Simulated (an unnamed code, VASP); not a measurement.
## Two plane-wave programs on ZrGe2Pd3

```
Zr Ge Pd
1.0
     3.15713    0.00000    0.00000
     0.00000    3.15713    0.00000
     0.00000    0.00000    9.95733
Zr Ge Pd
1 2 3
Direct
  0.50000 0.50000 0.16290
  0.00000 0.00000 0.97171
  0.50000 0.50000 0.51358
  0.00000 0.00000 0.65354
  0.00000 0.00000 0.35429
  0.50000 0.50000 0.84397
```

Change from the starting cell: species swapped into the Zr3TiCu2 type (P4mm, No. 99).

Alike in both runs: task relaxation of cell and atoms; functional PBE; k mesh 10 × 10 × 4; occupations gaussian, width 0.1 eV; no spin polarisation.

|  | VASP | unnamed code |
| --- | --- | --- |
| version | VASP 6.6.1 | unnamed code |
| potentials or method | VASP PAW PBE potentials, release 64 (Zr_sv, Ge_d, Pd) | scalar-relativistic, plane waves, PAW |
| plane-wave cutoff (eV) | 600 | 420 |
| valence electrons in the cell | 70 | 94 |

VASP gave:

* gap on the k mesh at the Fermi level, each at its own relaxed structure (eV): none
* relaxed volume (Å³/atom): 16.45
* relaxed length of the cell vector where the two differ most in proportion (Å): 10.051

Problem. Estimate the unnamed code's values.

Solution. gap on the k mesh at the Fermi level, each at its own relaxed structure (eV): none; relaxed volume (Å³/atom): 16.43; relaxed length of the cell vector where the two differ most in proportion (Å): 10.083.

A gap of «none» marks a metal or a gap that the smearing closes. VASP's potentials hold 70 valence electrons a cell and the unnamed code's 94, so a difference there can come from the potentials and not from the codes.

How long it took:

|  | VASP | unnamed code |
| --- | --- | --- |
| wall time | not given | 186 s |
| run on | 1 core | 1 thread |
| processor | Intel Xeon Platinum 8488C (Sapphire Rapids) | Intel Xeon at 2.7 GHz |
| launch command | `mpirun -np 1 vasp_std > vasp.out` | `dft run input.yaml --threads 1 --pin off --max-ram 2560MiB --backend cpu --events-out ev --progress --plain --runs-dir out` |

Each run was timed once on a host shared with other jobs, which can slow it. The unnamed code's time covers its whole relaxation, of 7 steps. The unnamed code was a development build.
